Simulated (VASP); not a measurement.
# CaF in VASP: further runs

CaF is run at these levels: PBE; tasks: single point.

Everything below comes from runs of VASP 6.6.1. Logs are shortened: lines on timing, memory, paths and dates and some standing lists are left out, and cuts for length are marked.

**1. The cell of the first run**

The typed cell holds 2 atoms: a = 3.740 Å, b = 3.740 Å, c = 3.740 Å, α = 59.98°, β = 59.98°, γ = 59.98°.

**2. Single point, PBE**

Contents of INCAR:

```
SYSTEM = CaF
ALGO = Normal
EDIFF = 1E-6
ENCUT = 520
GGA = PE
ISIF = 2
ISMEAR = 0
LASPH = .TRUE.
LCHARG = .TRUE.
LELF = .TRUE.
LREAL = .FALSE.
LVHAR = .TRUE.
LWAVE = .FALSE.
NBANDS = 16
NELM = 80
PREC = Accurate
SIGMA = 0.1
```

Contents of KPOINTS:

```
k-points
0
G
  6 6 6
  0 0 0
```

Contents of POSCAR:

```
CaF
1.0
    1.8694319234      1.0793170242      3.0539152533
   -1.8694319234      1.0793170242      3.0539152533
    0.0000000000     -2.1586340484      3.0539152533
Ca F
1 1
Direct
    0.5000000000      0.5000000000      0.5000000000
    0.0000000000      0.0000000000      0.0000000000
```

Potentials or basis: VASP PAW PBE potentials, release 64 (Ca_sv, F).

The run is started by

```
> cat potpaw_PBE.64/Ca_sv/POTCAR potpaw_PBE.64/F/POTCAR > POTCAR
> mpirun -np 1 vasp_std > vasp.out
```

OUTCAR:

```text
SYSTEM = CaF
   EDIFF = 1E-6
   ENCUT = 520
   GGA = PE
   ISIF = 2
   ISMEAR = 0
   LASPH = .TRUE.
   LREAL = .FALSE.
   NELM = 80
   PREC = Accurate

 ion  position               nearest neighbor table
   1  0.500  0.500  0.500-
   2  0.000  0.000  0.000-

  LATTYP: Found a trigonal (rhomboedric) cell.
 ALAT       =     3.7397993702
 COS(alpha) =     0.5002501221

  Lattice vectors:

 A1 = (   1.8694319234,   1.0793170242,   3.0539152533)
 A2 = (  -1.8694319234,   1.0793170242,   3.0539152533)
 A3 = (   0.0000000000,  -2.1586340484,   3.0539152533)

Analysis of symmetry for initial positions (statically):
=====================================================================
 Subroutine PRICEL returns:
 Original cell was already a primitive cell.

 Routine SETGRP: Setting up the symmetry group for a
 trigonal (rhombohedral) supercell.

 Subroutine GETGRP returns: Found 12 space group operations
 (whereof 12 operations were pure point group operations)
 out of a pool of 12 trial point group operations.

The static configuration has the point symmetry D_3d.

Analysis of symmetry for dynamics (positions and initial velocities):
=====================================================================
 Subroutine PRICEL returns:
 Original cell was already a primitive cell.

 Routine SETGRP: Setting up the symmetry group for a
 trigonal (rhombohedral) supercell.

 Subroutine GETGRP returns: Found 12 space group operations
 (whereof 12 operations were pure point group operations)
 out of a pool of 12 trial point group operations.

The dynamic configuration has the point symmetry D_3d.

 Subroutine INISYM returns: Found 12 space group operations
 (whereof 12 operations are pure point group operations),
 and found     1 'primitive' translations

----------------------------------------------------------------------------------------

                                     Primitive cell

  volume of cell :      36.9715

  direct lattice vectors                    reciprocal lattice vectors
     1.869431923  1.079317024  3.053915253     0.267460930  0.154418640  0.109149503
    -1.869431923  1.079317024  3.053915253    -0.267460930  0.154418640  0.109149503
     0.000000000 -2.158634048  3.053915253     0.000000000 -0.308837279  0.109149503
[... 74 lines left out ...]
 SYSTEM =  CaF
   PREC   = accura    normal or accurate (medium, high low for compatibility)
   ISTART =      0    job   : 0-new  1-cont  2-samecut
   ICHARG =      2    charge: 1-file 2-atom 10-const
   ISPIN  =      1    spin polarized calculation?
   LNONCOLLINEAR =      F non collinear calculations
   LSORBIT =      F    spin-orbit coupling
   LASPH  =      T    aspherical Exc in radial PAW
   ENCUT  =  520.0 eV  38.22 Ry    6.18 a.u.   6.95  6.95  6.95*2*pi/ulx,y,z
   NELM   =     80;   NELMIN=  2; NELMDL= -5     # of ELM steps
   EDIFF  = 0.1E-05   stopping-criterion for ELM
   LREAL  =      F    real-space projection
   EDIFFG = 0.1E-04   stopping-criterion for IOM
   NSW    =      0    number of steps for IOM
   IBRION =     -1    ionic relax: 0-MD 1-quasi-New 2-CG
   NFREE  =      0    steps in history (QN), initial steepest desc. (CG)
   ISIF   =      2    stress and relaxation
   ISYM   =      2    0-nonsym 1-usesym 2-fastsym
   POTIM  = 0.5000    time-step for ionic-motion
   TEBEG  =    0.0;   TEEND  =   0.0 temperature during run
   PSTRESS=    0.0 pullay stress
   NELECT =      17.0000    total number of electrons
   NUPDOWN=      -1.0000    fix difference up-down
   EMIN   =  10.00;   EMAX   =-10.00  energy-range for DOS
   EFERMI =   0.00;   METHOD = LEGACY
   ISMEAR =     0;   SIGMA  =   0.10  broadening in eV -4-tet -1-fermi 0-gaus
   EFERMI_NEDOS =   21; number of points for ismear=-14 and -15
   IALGO  =     38    algorithm
   IMIX   =      4    mixing-type and parameters
     AMIX     =   0.40;   BMIX     =  1.00
     AMIX_MAG =   1.60;   BMIX_MAG =  1.00
  volume/ion in A,a.u.               =      18.49       124.75
  Fermi-wavevector in a.u.,A,eV,Ry     =   1.263578  2.387817 21.723472  1.596630
  Thomas-Fermi vector in A             =   2.396928
   LORBIT       =      0    0 simple, 1 ext, 2 COOP (PROOUT), +10 PAW based schemes
   GGA     = PE    functional components
   LHFCALC =     F    Hartree Fock is set to
   AEXX    =    0.0000 exact exchange contribution
   IVDW    =     0    specifies the selected vdW correction
   LEPSILON=     F    determine dielectric tensor
   LRPA    =     F    only Hartree local field effects (RPA)
 non-spin polarized calculation
 Gauss-broadening in eV      SIGMA  =   0.10
  energy-cutoff  :      520.00
  volume of cell :       36.97
 maximum number of plane-waves:      1018
   NGX = 13   NGY = 13   NGZ = 13

 number of electron      17.0000015 magnetization

 Free energy of the ion-electron system (eV)
  ---------------------------------------------------
  ext. energy  EPLUGINS =         0.00000000
  ---------------------------------------------------
  free energy    TOTEN  =        -8.37066254 eV

  energy without entropy =       -8.36748552  energy(sigma->0) =       -8.36907403

 E-fermi :   5.1558     XC(G=0):  -9.2760

 val. band max:        5.1031498991   @ k =   0.3333   0.3333  -0.0000
 cond. band min:       5.3080181442   @ k =   0.5000   0.3333   0.3333
 fundamental gap:      0.2048682451
 Fermi energy:         5.1558271535

 k-point     1 :       0.0000    0.0000    0.0000
  band No.  band energies     occupation
      1     -37.5919      2.00000
      2     -20.9862      2.00000
      3     -18.5045      2.00000
      4     -18.5042      2.00000
      5     -18.5042      2.00000
      6      -2.3017      2.00000
[... 433 lines left out ...]
      3     -18.6995      2.00000
      4     -18.6286      2.00000
      5     -18.5164      2.00000
      6      -2.8181      2.00000
[... 8 lines left out ...]
     15      10.6862      0.00000
     16      12.3325      0.00000

 [... further k-points ...]
[... 5 lines left out ...]
  --------------------------------------------------------------------------------------
  -------------------------------------------------------------------------------------
  Total        0.0123201      0.0123201      0.0087442      0.0000000     -0.0000000      0.0000000
  in kB        0.5338971      0.5338971      0.3789348      0.0000000     -0.0000000      0.0000000
  external PRESSURE =       0.4822430 kB  Pullay stress =       0.0000000 kB

 VOLUME and BASIS-vectors are now :
 -----------------------------------------------------------------------------
  energy-cutoff  :      520.00
  volume of cell :       36.97
      direct lattice vectors                 reciprocal lattice vectors
     1.869431923  1.079317024  3.053915253     0.267460930  0.154418640  0.109149503
    -1.869431923  1.079317024  3.053915253    -0.267460930  0.154418640  0.109149503
     0.000000000 -2.158634048  3.053915253     0.000000000 -0.308837279  0.109149503

 POSITION                                       TOTAL-FORCE (eV/Angst)
 -----------------------------------------------------------------------------------
      0.00000      0.00000      4.58087         0.000000     -0.000000      0.000000
      0.00000      0.00000      0.00000        -0.000000      0.000000     -0.000000
 -----------------------------------------------------------------------------------
    total drift:                                0.000000     -0.000000      0.000000

  FREE ENERGIE OF THE ION-ELECTRON SYSTEM (eV)
  ---------------------------------------------------
  free  energy   TOTEN  =        -8.3706625364 eV

  energy  without entropy=       -8.3674855185  energy(sigma->0) =       -8.36907403
```

OSZICAR:

```text
N       E                     dE             d eps       ncg     rms          rms(c)
DAV:   1     0.120461123040E+03    0.12046E+03   -0.81358E+03  1024   0.989E+02
DAV:   2    -0.308186472236E+01   -0.12354E+03   -0.11768E+03  1296   0.281E+02
DAV:   3    -0.883025843748E+01   -0.57484E+01   -0.57064E+01  1640   0.523E+01
DAV:   4    -0.893328140879E+01   -0.10302E+00   -0.10290E+00  1216   0.479E+00
DAV:   5    -0.893394417200E+01   -0.66276E-03   -0.66274E-03  1264   0.394E-01    0.526E+00
DAV:   6    -0.840629647442E+01    0.52765E+00   -0.19340E+00  1176   0.930E+00    0.244E+00
DAV:   7    -0.837913686174E+01    0.27160E-01   -0.90673E-02  1080   0.277E+00    0.130E+00
DAV:   8    -0.837068344781E+01    0.84534E-02   -0.23970E-02  1264   0.172E+00    0.148E-01
DAV:   9    -0.837059285727E+01    0.90591E-04   -0.11731E-03  1400   0.294E-01    0.519E-02
DAV:  10    -0.837064793206E+01   -0.55075E-04   -0.10716E-04  1288   0.846E-02    0.174E-02
DAV:  11    -0.837066320752E+01   -0.15275E-04   -0.24130E-05  1192   0.429E-02    0.620E-03
DAV:  12    -0.837066253642E+01    0.67110E-06   -0.23868E-06  1184   0.125E-02
   1 F= -.83706625E+01 E0= -.83690740E+01  d E =-.317702E-02
```

Run time: 10 s. Hardware: 1 thread of Intel Xeon 8481C, shared host; peak memory 0.17 GiB.

Results:

```yaml
Free_energy: -8.3707 eV
Pressure: 0.0 GPa
Band_gap_on_the_k_mesh: zero (an odd number of electrons rules out a gap without spin polarisation)
```

Levels at points of the mesh, in eV from the Fermi level:
```tsv
k point	band 7	band 8	band 9	band 10	band 11	band 12
(0.00, 0.00, 0.00)	-7.46	-7.46	-2.85	1.30	1.30	1.30
(0.50, 0.00, 0.00)	-7.81	-7.81	0.22	1.37	2.41	2.41
(0.50, 0.50, 0.00)	-7.63	-7.63	-0.77	1.22	2.79	3.34
(0.50, 0.50, 0.50)	-7.81	-7.81	0.21	1.37	2.41	2.41
```

Caveat: an odd number of electrons without spin polarisation forces a metal; a magnetic or distorted state may lie lower.

(Continued in part 2 of 2.)

The gap in the log of VASP goes by the Fermi energy; the results here count the filled bands.